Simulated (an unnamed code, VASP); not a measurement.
# SnO2 in VASP and in the unnamed code

INCAR

```
SYSTEM = SnO2
PREC = Accurate ; ENCUT = 520
EDIFF = 1E-6 ; ISMEAR = 0
SIGMA = 0.05 ; LREAL = .FALSE.
LASPH = .TRUE. ; NELM = 120
ALGO = Normal ; ISIF = 2
LWAVE = .FALSE. ; LCHARG = .TRUE.
LDIPOL = .TRUE. ; IDIPOL = 3
DIPOL = 0.5 0.5 0.367 ; GGA = PE
IVDW = 12 ; LELF = .TRUE.
LVHAR = .TRUE. ; LVACPOTAV = .TRUE.
NBANDS = 35 ; GGA_COMPAT = .FALSE.
NELMDL = -8
```

KPOINTS

```
regular mesh
0
G
  9 9 1
  0 0 0
```

Contents of POSCAR:

```
SnO2
1.0
    3.0899079912      0.0000000000      0.0000000000
   -1.5449539956      2.6759388157      0.0000000000
    0.0000000000      0.0000000000     22.4214622720
Sn O
2 4
Direct
    0.0000000000      0.0000000000      0.2555750155
    0.6666666667      1.5000000000      0.4790542460
    0.3333333333      0.6666666667      0.3104494725
    0.3333333333      0.6666666667      0.2007005585
    0.3333333333      0.8333333333      0.5339287031
    0.3333333333      0.8333333333      0.4241797890
```

Input for the unnamed code:

```yaml
crystal:
  lattice:
    - [3.0899079912, 0.0, 0.0]
    - [-1.5449539956, 2.6759388157, 0.0]
    - [0.0, 0.0, 22.421462272]
  atoms:
    - { symbol: Sn, position: [0.0, 0.0, 0.2555750155] }
    - { symbol: O, position: [0.3333333333, 0.6666666667, 0.3104494725] }
    - { symbol: O, position: [0.3333333333, 0.6666666667, 0.2007005585] }
    - { symbol: Sn, position: [0.6666666667, 1.5, 0.479054246] }
    - { symbol: O, position: [0.3333333333, 0.8333333333, 0.5339287031] }
    - { symbol: O, position: [0.3333333333, 0.8333333333, 0.424179789] }
basis:
  ecutwfc: 420
kpoints:
  mp_grid: { grid: [9, 9, 1] }
hamiltonian:
  xc: pbe
  pseudopotentials: { kind: paw, paw: { folder: soft_1 } }
  dispersion: d3bj
scf:
  occupations: { method: gaussian, width: 0.05 }
output:
  forces: true
  eigenvalues: true
efield:
  axis: 3
  dipole_correction: true
  ramp_width: 0.04
```

Alike in both runs: task single point; functional PBE; dispersion D3(BJ); k mesh 9 × 9 × 1; occupations gaussian, width 0.05 eV; no spin polarisation.

|  | VASP | unnamed code |
| --- | --- | --- |
| version | VASP 6.6.1 | unnamed code |
| potentials or method | VASP PAW PBE potentials, release 64 (Sn_d, O) | scalar-relativistic, plane waves, PAW |
| plane-wave cutoff (eV) | 520 | 420 |
| valence electrons in the cell | 52 | 52 |

```csv
,VASP,unnamed code,unnamed code less VASP
gap on the k mesh at the Fermi level (eV),0.13,0.17,+0.031
least direct gap on the mesh (eV),0.79,0.82,+0.029
rms of the force components (eV/Å),0.077,0.095,+0.0185
```

Time and hardware:

- unnamed code: 26 s of wall time on 1 thread of an Arm Neoverse V2, started by `dft run input.yaml --threads 1 --pin off --max-ram 3072MiB --backend cpu --events-out ev --progress --plain --runs-dir out`.

Each run was timed once on a host shared with other jobs, which can slow it. A run may also have computed things that aren't shown. The unnamed code was a development build. These times show the scale of the cost.
